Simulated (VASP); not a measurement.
A run of VASP 6.6.1:

The input INCAR:

```
ALGO = Normal ; EDIFF = 1E-8
ENCUT = 600 ; GGA = CA
GGA_COMPAT = False ; IBRION = 6
ISIF = 3 ; ISMEAR = 0
LASPH = True ; LCHARG = False
LREAL = False ; LWAVE = False
NELM = 120 ; NFREE = 2
NSW = 1 ; POTIM = 0.015
PREC = Accurate ; SIGMA = 0.01
```

File KPOINTS:

```
k-points
0
Gamma
  4 4 6
```

File POSCAR:

```
ZnF2
1.0
    4.6306692485      0.0000000000      0.0000000000
    0.0000000000      4.6306692485      0.0000000000
    0.0000000000      0.0000000000      3.0879796228
Zn F
2 4
Direct
    0.0000000000      0.0000000000      0.0000000000
    0.5000000000      0.5000000000      0.5000000000
    0.3032744543      0.3032744543      0.0000000000
    0.1967255457      0.8032744543      0.5000000000
    0.6967255457      0.6967255457      0.0000000000
    0.8032744543      0.1967255457      0.5000000000
```

Potentials or basis: VASP PAW LDA potentials, release 64 (Zn, F).

Command:

```sh
$ cat potpaw_LDA.64/Zn/POTCAR potpaw_LDA.64/F/POTCAR > POTCAR
$ mpirun -np 1 vasp_std > vasp.out
```

Hardware: 1 thread of AMD EPYC 9755 128-Core Processor, on a shared host.

Problem. Estimate the wall time of this run.

Solution. Run time: 23 min on 1 thread of AMD EPYC 9755 128-Core Processor, with other jobs on the host, peak memory 0.29 GiB. Counts: scf iterations 231, k points 24.
